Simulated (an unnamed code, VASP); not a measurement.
**Two plane-wave programs on PtSe2**

Contents of INCAR:

```
PREC     = Accurate       # precision mode
ENCUT    = 520            # plane-wave cutoff, eV
EDIFF    = 1E-7           # SCF threshold, eV
ISMEAR   = 0              # smearing method
SIGMA    = 0.15           # smearing width, eV
LREAL    = F              # projectors in reciprocal space
LASPH    = T              # aspherical terms in the spheres
NELM     = 100            # most SCF steps
ALGO     = Normal         # electronic algorithm
ISIF     = 2              # what is computed and relaxed
LWAVE    = F              # write WAVECAR
LCHARG   = F              # write CHGCAR
GGA      = PS             # functional
NBANDS   = 18             # bands
```

File KPOINTS:

```
Automatic mesh
0
Gamma
  12 12 10
```

POSCAR

```
PtSe2
1.0
    3.9863684015      0.0000000000      0.0000000000
   -1.9931842007      3.2568833062      0.0000000000
    0.0000000000      0.0000000000      4.8633103101
Pt Se
1 2
Direct
    0.0000000000      0.0000000000      0.0000000000
    0.3333333333      0.6666666667      0.2606754608
    0.6666666667      0.3333333333      0.7393245392
```

Input for the unnamed code:

```yaml
crystal:
  lattice:
    - [3.9863684015, 0.0, 0.0]
    - [-1.9931842007, 3.2568833062, 0.0]
    - [0.0, 0.0, 4.8633103101]
  atoms:
    - { symbol: Pt, position: [0.0, 0.0, 0.0] }
    - { symbol: Se, position: [0.3333333333, 0.6666666667, 0.2606754608] }
    - { symbol: Se, position: [0.6666666667, 0.3333333333, 0.7393245392] }
basis:
  ecutwfc: 420
kpoints:
  mp_grid: { grid: [12, 12, 10] }
hamiltonian:
  xc: pbesol
scf:
  occupations: { method: gaussian, width: 0.15 }
output:
  forces: true
  stress: true
  eigenvalues: true
```

Change from the starting cell: strain +0.0600 x Voigt [1, 0, 0, 0, 0, 0], atoms carried along.

Alike in both runs: task single point; functional PBEsol; k mesh 12 × 12 × 10; occupations gaussian, width 0.15 eV; no spin polarisation.

```csv
,VASP,unnamed code
version,VASP 6.6.1,unnamed code
potentials or method,"VASP PAW PBE potentials, release 64 (Pt, Se)","scalar-relativistic, plane waves, PAW"
plane-wave cutoff (eV),520,420
valence electrons in the cell,22,50
```

The unnamed code gave:

```
gap on the k mesh at the Fermi level (eV)                     : none
pressure (GPa)                                                : -7.1
traceless stress, the component that is largest in VASP (GPa) : -5.13
rms of the force components (eV/Å)                            : 0.240
```

Q: What did VASP give for the same quantities?

A: gap on the k mesh at the Fermi level (eV): none; pressure (GPa): -7.1; traceless stress, the component that is largest in VASP (GPa): -5.13; rms of the force components (eV/Å): 0.236.

VASP's potentials were made for PBE, not for PBEsol. Atom by atom the forces differ by 0.005 eV/Å (rms over components). A gap of «none» marks a metal or a gap that the smearing closes. VASP's potentials hold 22 valence electrons a cell and the unnamed code's 50, so a difference there can come from the potentials and not from the codes.

Neither program's run includes spin-orbit coupling.

Cost of the runs:

- unnamed code: 33 s of wall time on 1 thread of an Arm Neoverse V2, started by `dft run input.yaml --threads 1 --pin off --max-ram 2560MiB --backend cpu --events-out ev --progress --plain --runs-dir out`.

Each run was timed once on a host shared with other jobs, which can slow it. A time includes anything else that the run computed. The unnamed code was a development build. These times show the scale of the cost.
